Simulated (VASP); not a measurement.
# Nb2SnSe (P6/mmm) in VASP: single point with PBE

Aim: the single point of Nb2SnSe with PBE.

Program: VASP 6.6.1. These are calculated values, not measurements. Logs are shortened: lines on timing, memory, paths and dates and some standing lists are left out, and cuts for length are marked.

## 1. The cell of the first run

The structure is hexagonal, space group P6/mmm (No. 191). The conventional cell has a = 4.621 Å, b = 4.621 Å, c = 5.821 Å, α = 90.00°, β = 90.00°, γ = 120.00°. Within 3.5 Å of Nb (site symmetry -6m2) lie 3 Nb at 2.67 Å and 3 Se at 2.67 Å. Sn (site symmetry 6/mmm) has 2 Se at 2.91 Å and 12 Nb at 3.95 Å within 4.0 Å. Se (site symmetry 6/mmm) has 6 Nb at 2.67 Å and 2 Sn at 2.91 Å within 3.5 Å.

The cell was generated, and may not be a known phase.

## 2. Single point, PBE

INCAR reads:

```
PREC = Accurate
ENCUT = 500
EDIFF = 1E-6
ISMEAR = 0
SIGMA = 0.15
LREAL = False
LASPH = True
NELM = 120
ALGO = Normal
ISIF = 2
LWAVE = False
LCHARG = False
GGA = PE
NBANDS = 31
GGA_COMPAT = False
```

KPOINTS reads:

```
Automatic mesh
0
Gamma
  3 3 4
```

POSCAR reads:

```
Nb2SnSe
1.0
    4.6205438342      0.0000000000      0.0000000000
   -2.3102719171      4.0015083397      0.0000000000
    0.0000000000      0.0000000000      5.8207594985
Nb Sn Se
2 1 1
Direct
    0.3333333333      0.6666666667      0.0000000000
    0.6666666667      0.3333333333      0.0000000000
    0.0000000000      0.0000000000      0.5000000000
    0.0000000000      0.0000000000      0.0000000000
```

Potentials or basis: VASP PAW PBE potentials, release 64 (Nb_sv, Sn_d, Se).

Run with:

```
$ cat potpaw_PBE.64/Nb_sv/POTCAR potpaw_PBE.64/Sn_d/POTCAR potpaw_PBE.64/Se/POTCAR > POTCAR
$ mpirun -np 1 vasp_std > vasp.out
```

OUTCAR:

```text
PREC = Accurate
   ENCUT = 500
   EDIFF = 1E-6
   ISMEAR = 0
   LREAL = False
   LASPH = True
   NELM = 120
   ISIF = 2
   GGA = PE

 ion  position               nearest neighbor table
   1  0.333  0.667  0.000-   2 2.67   2 2.67   4 2.67   4 2.67   4 2.67   2 2.67
   2  0.667  0.333  0.000-   1 2.67   1 2.67   4 2.67   4 2.67   4 2.67   1 2.67
   3  0.000  0.000  0.500-   4 2.91   4 2.91
   4  0.000  0.000  0.000-   1 2.67   2 2.67   1 2.67   2 2.67   2 2.67   1 2.67   3 2.91   3 2.91

  LATTYP: Found a hexagonal cell.
 ALAT       =     4.6205438342
 C/A-ratio  =     1.2597563636

  Lattice vectors:

 A1 = (   4.6205438342,   0.0000000000,   0.0000000000)
 A2 = (  -2.3102719171,   4.0015083397,   0.0000000000)
 A3 = (   0.0000000000,   0.0000000000,   5.8207594985)

Analysis of symmetry for initial positions (statically):
=====================================================================
 Subroutine PRICEL returns:
 Original cell was already a primitive cell.

 Routine SETGRP: Setting up the symmetry group for a
 hexagonal supercell.

 Subroutine GETGRP returns: Found 24 space group operations
 (whereof 24 operations were pure point group operations)
 out of a pool of 24 trial point group operations.

The static configuration has the point symmetry D_6h.

Analysis of symmetry for dynamics (positions and initial velocities):
=====================================================================
 Subroutine PRICEL returns:
 Original cell was already a primitive cell.

 Routine SETGRP: Setting up the symmetry group for a
 hexagonal supercell.

 Subroutine GETGRP returns: Found 24 space group operations
 (whereof 24 operations were pure point group operations)
 out of a pool of 24 trial point group operations.

The dynamic configuration has the point symmetry D_6h.

 Subroutine INISYM returns: Found 24 space group operations
 (whereof 24 operations are pure point group operations),
 and found     1 'primitive' translations

----------------------------------------------------------------------------------------

                                     Primitive cell

  volume of cell :     107.6209

  direct lattice vectors                    reciprocal lattice vectors
     4.620543834  0.000000000  0.000000000     0.216424740  0.124952882  0.000000000
    -2.310271917  4.001508340  0.000000000     0.000000000  0.249905764  0.000000000
     0.000000000  0.000000000  5.820759499     0.000000000  0.000000000  0.171798886

  length of vectors
     4.620543834  4.620543834  5.820759499     0.249905764  0.249905764  0.171798886

  position of ions in fractional coordinates (direct lattice)
     0.333333333  0.666666667  0.000000000
     0.666666667  0.333333333  0.000000000
     0.000000000  0.000000000  0.500000000
     0.000000000  0.000000000  0.000000000

  ion indices of the primitive-cell ions
   primitive index   ion index
                 1           1
                 2           2
                 3           3
                 4           4

----------------------------------------------------------------------------------------

 KPOINTS: Automatic mesh

Automatic generation of k-mesh.
 Grid dimensions read from file:
 generate k-points for:    3    3    4

 Generating k-lattice:

  Cartesian coordinates                     Fractional coordinates (reciprocal lattice)
     0.072141580  0.041650961  0.000000000     0.333333333  0.000000000  0.000000000
     0.000000000  0.083301921  0.000000000     0.000000000  0.333333333  0.000000000
     0.000000000  0.000000000  0.042949722     0.000000000  0.000000000  0.250000000

  Length of vectors
     0.083301921  0.083301921  0.042949722

  Shift w.r.t. Gamma in fractional coordinates (k-lattice)
     0.000000000  0.000000000  0.000000000

 Subroutine IBZKPT returns following result:
 ===========================================

 Found      9 irreducible k-points:

 Following reciprocal coordinates:
            Coordinates               Weight
  0.000000  0.000000  0.000000      1.000000
  0.333333  0.000000  0.000000      6.000000
  0.333333  0.333333  0.000000      2.000000
  0.000000  0.000000  0.250000      2.000000
  0.333333  0.000000  0.250000     12.000000
  0.333333  0.333333  0.250000      4.000000
  0.000000  0.000000  0.500000      1.000000
  0.333333  0.000000  0.500000      6.000000
  0.333333  0.333333  0.500000      2.000000
   k-points           NKPTS =      9   k-points in BZ     NKDIM =      9   number of bands    NBANDS=     31
   number of dos      NEDOS =    301   number of ions     NIONS =      4
   total plane-waves  NPLWV =  54432
   dimension x,y,z NGX =    36 NGY =   36 NGZ =   42
   dimension x,y,z NGXF=    72 NGYF=   72 NGZF=   84
   ions per type =               2   1   1
   NGX,Y,Z   is equivalent  to a cutoff of  12.95, 12.95, 12.00 a.u.
   NGXF,Y,Z  is equivalent  to a cutoff of  25.91, 25.91, 23.99 a.u.
 SYSTEM =  unknown system
   PREC   = accura    normal or accurate (medium, high low for compatibility)
   ISTART =      0    job   : 0-new  1-cont  2-samecut
   ICHARG =      2    charge: 1-file 2-atom 10-const
   ISPIN  =      1    spin polarized calculation?
   LNONCOLLINEAR =      F non collinear calculations
   LSORBIT =      F    spin-orbit coupling
   LASPH  =      T    aspherical Exc in radial PAW
   ENCUT  =  500.0 eV  36.75 Ry    6.06 a.u.   8.42  8.42 10.61*2*pi/ulx,y,z
   NELM   =    120;   NELMIN=  2; NELMDL= -5     # of ELM steps
   EDIFF  = 0.1E-05   stopping-criterion for ELM
   LREAL  =      F    real-space projection
   EDIFFG = 0.1E-04   stopping-criterion for IOM
   NSW    =      0    number of steps for IOM
   IBRION =     -1    ionic relax: 0-MD 1-quasi-New 2-CG
   NFREE  =      0    steps in history (QN), initial steepest desc. (CG)
   ISIF   =      2    stress and relaxation
   ISYM   =      2    0-nonsym 1-usesym 2-fastsym
   POTIM  = 0.5000    time-step for ionic-motion
   TEBEG  =    0.0;   TEEND  =   0.0 temperature during run
   PSTRESS=    0.0 pullay stress
   NELECT =      46.0000    total number of electrons
   NUPDOWN=      -1.0000    fix difference up-down
   EMIN   =  10.00;   EMAX   =-10.00  energy-range for DOS
   EFERMI =   0.00;   METHOD = LEGACY
   ISMEAR =     0;   SIGMA  =   0.15  broadening in eV -4-tet -1-fermi 0-gaus
   EFERMI_NEDOS =   21; number of points for ismear=-14 and -15
   IALGO  =     38    algorithm
   IMIX   =      4    mixing-type and parameters
     AMIX     =   0.40;   BMIX     =  1.00
     AMIX_MAG =   1.60;   BMIX_MAG =  1.00
  volume/ion in A,a.u.               =      26.91       181.57
  Fermi-wavevector in a.u.,A,eV,Ry     =   1.233186  2.330384 20.691032  1.520748
  Thomas-Fermi vector in A             =   2.367926
   LORBIT       =      0    0 simple, 1 ext, 2 COOP (PROOUT), +10 PAW based schemes
   GGA     = PE    functional components
   LHFCALC =     F    Hartree Fock is set to
   AEXX    =    0.0000 exact exchange contribution
   IVDW    =     0    specifies the selected vdW correction
   LEPSILON=     F    determine dielectric tensor
   LRPA    =     F    only Hartree local field effects (RPA)
 non-spin polarized calculation
 Gauss-broadening in eV      SIGMA  =   0.15
  energy-cutoff  :      500.00
  volume of cell :      107.62
 maximum number of plane-waves:      2763
 NGX is ok and might be reduce to    36
   NGX = 17   NGY = 17   NGZ = 21

 number of electron      45.9999997 magnetization

 Free energy of the ion-electron system (eV)
  ---------------------------------------------------
  ext. energy  EPLUGINS =         0.00000000
  ---------------------------------------------------
  free energy    TOTEN  =       -24.88985896 eV

  energy without entropy =      -24.83516250  energy(sigma->0) =      -24.86251073

 E-fermi :   6.3975     XC(G=0):  -9.8344

 val. band max:        6.3494781200   @ k =   0.3333   0.0000   0.5000
 cond. band min:       6.4674285727   @ k =   0.0000   0.0000   0.5000
 fundamental gap:      0.1179504527
 Fermi energy:         6.3975487602

 k-point     1 :       0.0000    0.0000    0.0000
  band No.  band energies     occupation
      1     -48.4205      2.00000
      2     -48.0824      2.00000
      3     -24.9127      2.00000
      4     -24.9127      2.00000
      5     -24.6314      2.00000
      6     -24.3311      2.00000
[... 23 lines left out ...]
     30       9.6649      0.00000
     31      11.7191      0.00000

 k-point     2 :       0.3333    0.0000    0.0000
  band No.  band energies     occupation
      1     -48.3504      2.00000
      2     -48.1552      2.00000
      3     -25.0017      2.00000
      4     -24.7680      2.00000
      5     -24.5682      2.00000
      6     -24.3951      2.00000
[... 23 lines left out ...]
     30       9.2125      0.00000
     31       9.7285      0.00000

 k-point     3 :       0.3333    0.3333    0.0000
  band No.  band energies     occupation
      1     -48.2535      2.00000
      2     -48.2535      2.00000
      3     -25.1014      2.00000
      4     -24.4818      2.00000
      5     -24.4818      2.00000
      6     -24.3968      2.00000
[... 23 lines left out ...]
     30      11.3134      0.00000
     31      11.5811      0.00000

 k-point     4 :       0.0000    0.0000    0.2500
  band No.  band energies     occupation
      1     -48.4205      2.00000
      2     -48.0824      2.00000
      3     -24.9127      2.00000
      4     -24.9127      2.00000
      5     -24.6315      2.00000
      6     -24.3311      2.00000
[... 23 lines left out ...]
     30       9.1853      0.00000
     31      11.5109      0.00000

 k-point     5 :       0.3333    0.0000    0.2500
  band No.  band energies     occupation
      1     -48.3504      2.00000
      2     -48.1552      2.00000
      3     -25.0017      2.00000
      4     -24.7680      2.00000
      5     -24.5683      2.00000
      6     -24.3951      2.00000
[... 23 lines left out ...]
     30       9.2257      0.00000
     31       9.8361      0.00000

 k-point     6 :       0.3333    0.3333    0.2500
  band No.  band energies     occupation
      1     -48.2535      2.00000
      2     -48.2535      2.00000
      3     -25.1014      2.00000
      4     -24.4819      2.00000
      5     -24.4819      2.00000
      6     -24.3968      2.00000
[... 23 lines left out ...]
     30       9.6218      0.00000
     31      11.3083      0.00000

 k-point     7 :       0.0000    0.0000    0.5000
  band No.  band energies     occupation
      1     -48.4205      2.00000
      2     -48.0825      2.00000
      3     -24.9127      2.00000
      4     -24.9127      2.00000
      5     -24.6316      2.00000
      6     -24.3312      2.00000
[... 23 lines left out ...]
     30       9.6367      0.00000
     31       9.6367      0.00000

 k-point     8 :       0.3333    0.0000    0.5000
  band No.  band energies     occupation
      1     -48.3504      2.00000
      2     -48.1552      2.00000
      3     -25.0017      2.00000
      4     -24.7680      2.00000
      5     -24.5683      2.00000
      6     -24.3952      2.00000
[... 23 lines left out ...]
     30       9.0608      0.00000
     31       9.2252      0.00000

 k-point     9 :       0.3333    0.3333    0.5000
  band No.  band energies     occupation
      1     -48.2535      2.00000
      2     -48.2535      2.00000
      3     -25.1013      2.00000
      4     -24.4820      2.00000
      5     -24.4820      2.00000
      6     -24.3968      2.00000
[... 23 lines left out ...]
     30       9.6184      0.00000
     31      11.3088      0.00000

------------------------ aborting loop because EDIFF is reached ----------------------------------------

  FORCE on cell =-STRESS in cart. coord.  units (eV):
  Direction    XX          YY          ZZ          XY          YZ          ZX
  --------------------------------------------------------------------------------------
  -------------------------------------------------------------------------------------
  Total       -0.0658696     -0.0658696      0.2502523      0.0000000     -0.0000000      0.0000000
  in kB       -0.9806165     -0.9806165      3.7255651      0.0000000     -0.0000000      0.0000000
  external PRESSURE =       0.5881107 kB  Pullay stress =       0.0000000 kB

 VOLUME and BASIS-vectors are now :
 -----------------------------------------------------------------------------
  energy-cutoff  :      500.00
  volume of cell :      107.62
      direct lattice vectors                 reciprocal lattice vectors
     4.620543834  0.000000000  0.000000000     0.216424740  0.124952882  0.000000000
    -2.310271917  4.001508340  0.000000000     0.000000000  0.249905764  0.000000000
     0.000000000  0.000000000  5.820759499     0.000000000  0.000000000  0.171798886

 POSITION                                       TOTAL-FORCE (eV/Angst)
 -----------------------------------------------------------------------------------
     -0.00000      2.66767      0.00000        -0.000000      0.000000     -0.000000
      2.31027      1.33384      0.00000         0.000000     -0.000000      0.000000
      0.00000      0.00000      2.91038         0.000000      0.000000      0.000000
      0.00000      0.00000      0.00000         0.000000      0.000000      0.000000
 -----------------------------------------------------------------------------------
    total drift:                                0.000000      0.000000      0.000000

  FREE ENERGIE OF THE ION-ELECTRON SYSTEM (eV)
  ---------------------------------------------------
  free  energy   TOTEN  =       -24.8898589557 eV

  energy  without entropy=      -24.8351625048  energy(sigma->0) =      -24.86251073
```

Run time: 65 s. Hardware: 1 thread of Intel Xeon 8259CL, shared host; peak memory 0.23 GiB.

Results:

```
Free energy            : -24.8899 eV
Pressure               : 0.1 GPa
Band gap on the k mesh : zero (bands 23 and 24 overlap by 0.87 eV)
```

Levels at points of the mesh, in eV from the Fermi level:
```tsv
k point	band 19	band 20	band 21	band 22	band 23	band 24	band 25	band 26	band 27	band 28
(0.00, 0.00, 0.00)	-0.83	-0.83	-0.05	0.24	0.26	0.26	1.34	1.34	1.91	2.05
(0.00, 0.00, 0.50)	-1.81	-0.89	-0.89	0.07	0.27	0.27	0.36	0.36	2.12	3.06
```

Caveat: the k points lie up to 0.52 Å⁻¹ apart, too coarse for converged energies and pressures of a metal; spin-orbit coupling is left out, which moves the levels of the heavy elements.

The gap in the log of VASP goes by the Fermi energy; the results here count the filled bands.